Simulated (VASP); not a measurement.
# BaTe (R3m) in VASP: further runs, part 2 of 2

VASP 6.6.1.

## (3) Single point, PBEsol

File INCAR:

```
SYSTEM = BaTe
PREC = Accurate
ENCUT = 520
EDIFF = 1E-6
ISMEAR = 0
SIGMA = 0.05
LREAL = .FALSE.
LASPH = .TRUE.
NELM = 60
ALGO = Normal
ISIF = 2
LWAVE = .FALSE.
LCHARG = .FALSE.
GGA = PS
NBANDS = 15
```

File KPOINTS:

```
Automatic mesh
0
G
  6 6 6
  0 0 0
```

File POSCAR:

```
BaTe
1.0
    4.2624660000      0.0000000000      0.0000000000
    0.0000000000      4.2624660000      0.0000000000
    0.0000000000      0.0000000000      4.2624660000
Ba Te
1 1
Direct
    0.0000000000      0.0000000000      0.0000000000
    0.4915343860      0.4915343860      0.4915343860
```

Potentials or basis: VASP PAW PBE potentials, release 64 (Ba_sv, Te).

On the command line:

```
> cat potpaw_PBE.64/Ba_sv/POTCAR potpaw_PBE.64/Te/POTCAR > POTCAR
> mpirun -np 1 vasp_std > vasp.out
```

OUTCAR:

```text
SYSTEM = BaTe
   PREC = Accurate
   ENCUT = 520
   EDIFF = 1E-6
   ISMEAR = 0
   LREAL = .FALSE.
   LASPH = .TRUE.
   NELM = 60
   ISIF = 2
   GGA = PS

 ion  position               nearest neighbor table
   1  0.000  0.000  0.000-   2 3.63   2 3.67   2 3.67   2 3.67   2 3.71   2 3.71   2 3.71   2 3.75

   2  0.492  0.492  0.492-   1 3.63   1 3.67   1 3.67   1 3.67   1 3.71   1 3.71   1 3.71   1 3.75

  LATTYP: Found a simple cubic cell.
 ALAT       =     4.2624660000

  Lattice vectors:

 A1 = (   4.2624660000,   0.0000000000,   0.0000000000)
 A2 = (   0.0000000000,   4.2624660000,   0.0000000000)
 A3 = (   0.0000000000,   0.0000000000,   4.2624660000)

Analysis of symmetry for initial positions (statically):
=====================================================================
 Subroutine PRICEL returns:
 Original cell was already a primitive cell.

 Routine SETGRP: Setting up the symmetry group for a
 simple cubic supercell.

 Subroutine GETGRP returns: Found  6 space group operations
 (whereof  6 operations were pure point group operations)
 out of a pool of 48 trial point group operations.

[... 176 lines left out ...]
      6       3.2927      2.00000
      7       3.2927      2.00000
      8       3.3039      2.00000
      9       4.4049      0.00000
     10       4.4049      0.00000
     11       5.8938      0.00000
     12       8.2179      0.00000
     13       8.2195      0.00000
     14       8.2195      0.00000
[... 401 lines left out ...]
      2      -9.7958      2.00000
      3      -9.6546      2.00000
      4      -9.4297      2.00000
      5      -6.0558      2.00000
      6       1.1679      2.00000
      7       1.5857      2.00000
      8       2.6838      2.00000
      9       5.4806      0.00000
     10       6.6179      0.00000
     11       6.7553      0.00000
     12       8.3348      0.00000
     13       9.0791      0.00000
     14      10.3233      0.00000
     15      10.9379      0.00000

 [... further k-points ...]

------------------------ aborting loop because EDIFF is reached ----------------------------------------

  FORCE on cell =-STRESS in cart. coord.  units (eV):
  Direction    XX          YY          ZZ          XY          YZ          ZX
  --------------------------------------------------------------------------------------
  -------------------------------------------------------------------------------------
  Total       -0.8261824     -0.8261824     -0.8261824      0.0092300      0.0092300      0.0092300
  in kB      -17.0924277    -17.0924277    -17.0924277      0.1909548      0.1909548      0.1909548
  external PRESSURE =     -17.0924277 kB  Pullay stress =       0.0000000 kB

 VOLUME and BASIS-vectors are now :
 -----------------------------------------------------------------------------
  energy-cutoff  :      520.00
  volume of cell :       77.44
      direct lattice vectors                 reciprocal lattice vectors
     4.262466000  0.000000000  0.000000000     0.234605977  0.000000000  0.000000000
     0.000000000  4.262466000  0.000000000     0.000000000  0.234605977  0.000000000
     0.000000000  0.000000000  4.262466000     0.000000000  0.000000000  0.234605977

 POSITION                                       TOTAL-FORCE (eV/Angst)
 -----------------------------------------------------------------------------------
      0.00000      0.00000      0.00000        -0.027053     -0.027053     -0.027053
      2.09515      2.09515      2.09515         0.027053      0.027053      0.027053
 -----------------------------------------------------------------------------------
    total drift:                                0.000028      0.000028      0.000027

  FREE ENERGIE OF THE ION-ELECTRON SYSTEM (eV)
  ---------------------------------------------------
  free  energy   TOTEN  =        -8.9071527246 eV

  energy  without entropy=       -8.9071527246  energy(sigma->0) =       -8.90715272
```

stdout:

```text
POSCAR found type information on POSCAR BaTe
 POSCAR found :  2 types and       2 ions
 scaLAPACK will be used
 -----------------------------------------------------------------------------
|                                                                             |
|                                                                             |
|     You enforced a specific xc type in the INCAR file but a different       |
|     I HOPE YOU KNOW WHAT YOU ARE DOING!                                     |
|                                                                             |
 -----------------------------------------------------------------------------

 LDA part: xc-table for (Slater+PW92), standard interpolation
 POSCAR, INCAR and KPOINTS ok, starting setup
 FFT: planning ... GRIDC
 FFT: planning ... GRID_SOFT
 FFT: planning ... GRID
 WAVECAR not read
 entering main loop
```

Wall time 26 s (1 thread of Intel Xeon Platinum 8375C at 2.90GHz (Ice Lake), shared host); peak memory 0.19 GiB.

What came out:

| Quantity | Value |
| --- | --- |
| Free energy | -8.9072 eV |
| Pressure | -1.7 GPa |
| Largest force | 0.047 eV/Å |
| Band gap on the k mesh | 0.73 eV (least direct gap 0.90 eV) |

Forces on the atoms (eV/Å):
```
Ba  -0.027 -0.027 -0.027
Te   0.027  0.027  0.027
```

Caveat: the cell differs from its parent crystal (all Te atoms moved +0.062 Å, as atom 2 towards its neighbour atom 1 (Ba) at 3.691 Å); semilocal functionals underestimate gaps, and a narrow one can read as zero; the PAW data sets were made with another functional, which shifts forces and pressure a little; spin-orbit coupling is left out, which moves the levels of the heavy elements. A k mesh can miss the band edges.

## (4) Single point, PBEsol

File INCAR:

```
ALGO     = Normal         # electronic algorithm
EDIFF    = 1E-7           # SCF threshold, eV
ENCUT    = 520            # plane-wave cutoff, eV
GGA      = PS             # functional
ISIF     = 2              # what is computed and relaxed
ISMEAR   = 0              # smearing method
LASPH    = True           # aspherical terms in the spheres
LCHARG   = True           # write CHGCAR
LELF     = True           # ELF
LREAL    = False          # projectors in reciprocal space
LVHAR    = True         
LWAVE    = False          # write WAVECAR
NBANDS   = 15             # bands
NELM     = 80             # most SCF steps
PREC     = Accurate       # precision mode
SIGMA    = 0.05           # smearing width, eV
```

File KPOINTS:

```
k-points
0
Gamma
  6 6 6
```

Changes to POSCAR since step 3:

```diff
@@ -9,2 +9,2 @@
     0.0000000000      0.0000000000      0.0000000000
-    0.4915343860      0.4915343860      0.4915343860
+    0.4949206316      0.4949206316      0.4949206316
```

On the command line:

```
> cat potpaw_PBE.64/Ba_sv/POTCAR potpaw_PBE.64/Te/POTCAR > POTCAR
> mpirun -np 1 vasp_std > vasp.out
```

Run time: 34 s. Hardware: 1 thread of Intel Xeon Platinum 8375C at 2.90GHz (Ice Lake), shared host; peak memory 0.19 GiB.

Results (log left out):

* Free energy: -8.9081 eV
* Pressure: -1.7 GPa
* Largest force: 0.028 eV/Å
* Band gap on the k mesh: 0.71 eV (least direct gap 0.89 eV)

Forces on the atoms (eV/Å):
```
Ba  -0.016 -0.016 -0.016
Te   0.016  0.016  0.016
```

Levels at points of the mesh, in eV from the valence-band top:
```csv
k point,band 4,band 5,band 6,band 7,band 8,band 9,band 10,band 11,band 12,band 13
"(0.00, 0.00, 0.00)",-13.10,-10.40,-0.38,-0.38,-0.38,0.71,0.71,2.21,4.53,4.53
"(0.50, 0.00, 0.00)",-13.05,-9.65,-3.43,-0.88,-0.88,1.50,4.77,4.83,4.89,4.93
"(0.50, 0.50, 0.00)",-13.01,-9.84,-2.06,-2.06,0.00,0.89,2.46,2.88,2.88,6.20
"(0.50, 0.50, 0.50)",-13.37,-9.47,-2.92,-2.92,-2.92,4.64,4.65,4.65,6.26,6.26
```

Caveat: semilocal functionals underestimate gaps, and a narrow one can read as zero; the PAW data sets were made with another functional, which shifts forces and pressure a little; spin-orbit coupling is left out, which moves the levels of the heavy elements. A k mesh can miss the band edges.

## (5) Single point, PBEsol

File INCAR:

```
PREC = Accurate
ENCUT = 520
EDIFF = 1E-6
ISMEAR = 0
SIGMA = 0.05
LREAL = F
LASPH = T
NELM = 60
ALGO = Normal
ISIF = 2
LWAVE = F
LCHARG = F
GGA = PS
NBANDS = 15
```

File KPOINTS:

```
regular mesh
0
Gamma
  6 6 6
```

Changes to POSCAR since step 4:

```diff
@@ -9,2 +9,2 @@
     0.0000000000      0.0000000000      0.0000000000
-    0.4949206316      0.4949206316      0.4949206316
+    0.4983068772      0.4983068772      0.4983068772
```

Potentials or basis: VASP PAW PBE potentials, release 64 (Ba_sv, Te).

On the command line:

```
> cat potpaw_PBE.64/Ba_sv/POTCAR potpaw_PBE.64/Te/POTCAR > POTCAR
> mpirun -np 1 vasp_std > vasp.out
```

OUTCAR:

```text
PREC = Accurate
   ENCUT = 520
   EDIFF = 1E-6
   ISMEAR = 0
   LREAL = F
   LASPH = T
   NELM = 60
   ISIF = 2
   GGA = PS

 ion  position               nearest neighbor table
   1  0.000  0.000  0.000-   2 3.68   2 3.69   2 3.69   2 3.69   2 3.70   2 3.70   2 3.70   2 3.70

   2  0.498  0.498  0.498-   1 3.68   1 3.69   1 3.69   1 3.69   1 3.70   1 3.70   1 3.70   1 3.70

  LATTYP: Found a simple cubic cell.
 ALAT       =     4.2624660000

  Lattice vectors:

[... 616 lines left out ...]

 [... further k-points ...]

------------------------ aborting loop because EDIFF is reached ----------------------------------------

  FORCE on cell =-STRESS in cart. coord.  units (eV):
  Direction    XX          YY          ZZ          XY          YZ          ZX
  --------------------------------------------------------------------------------------
  -------------------------------------------------------------------------------------
  Total       -0.8363589     -0.8363589     -0.8363589      0.0003634      0.0003634      0.0003634
  in kB      -17.3029630    -17.3029630    -17.3029630      0.0075177      0.0075177      0.0075177
  external PRESSURE =     -17.3029630 kB  Pullay stress =       0.0000000 kB

 VOLUME and BASIS-vectors are now :
 -----------------------------------------------------------------------------
  energy-cutoff  :      520.00
  volume of cell :       77.44
      direct lattice vectors                 reciprocal lattice vectors
     4.262466000  0.000000000  0.000000000     0.234605977  0.000000000  0.000000000
     0.000000000  4.262466000  0.000000000     0.000000000  0.234605977  0.000000000
     0.000000000  0.000000000  4.262466000     0.000000000  0.000000000  0.234605977

 POSITION                                       TOTAL-FORCE (eV/Angst)
 -----------------------------------------------------------------------------------
      0.00000      0.00000      0.00000        -0.005299     -0.005299     -0.005299
      2.12402      2.12402      2.12402         0.005299      0.005299      0.005299
 -----------------------------------------------------------------------------------
    total drift:                                0.000030      0.000030      0.000030

  FREE ENERGIE OF THE ION-ELECTRON SYSTEM (eV)
  ---------------------------------------------------
  free  energy   TOTEN  =        -8.9085441947 eV

  energy  without entropy=       -8.9085441947  energy(sigma->0) =       -8.90854419
```

Wall time 35 s (1 thread of Intel Xeon Platinum 8375C at 2.90GHz (Ice Lake), shared host); peak memory 0.19 GiB.

Results:

```
Free energy            : -8.9085 eV
Pressure               : -1.7 GPa
Largest force          : 0.009 eV/Å
Band gap on the k mesh : 0.71 eV (least direct gap 0.89 eV)
```

Forces in eV/Å, atoms in the order of the input:
```
Ba  -0.005 -0.005 -0.005
Te   0.005  0.005  0.005
```

Caveat: semilocal functionals underestimate gaps, and a narrow one can read as zero; the PAW data sets were made with another functional, which shifts forces and pressure a little; spin-orbit coupling is left out, which moves the levels of the heavy elements.

## (6) Overview

| cell | gap on the mesh (eV) | pressure (GPa) | largest force (eV/Å) |
| --- | --- | --- | --- |
| as given, atomic positions A | 0.74 | -1.7 | 0.07 |
| as given, atomic positions B | 0.73 | -1.7 | 0.05 |
| as given, atomic positions C | 0.71 | -1.7 | 0.03 |
| as given, atomic positions D | 0.71 | -1.7 | 0.01 |

Alike in all rows: task single point; level PBEsol; potentials or basis VASP PAW PBE potentials, release 64 (Ba_sv, Te); no spin polarisation; k mesh 6 × 6 × 6; cutoff (eV) 520; smearing gaussian 0.05 eV.

Caveats: semilocal functionals underestimate gaps, and a narrow one can read as zero; the PAW data sets were made with another functional, which shifts forces and pressure a little; spin-orbit coupling is left out, which moves the levels of the heavy elements.

Total energies depend on the potentials used, so only differences within one code and one set of settings carry meaning.
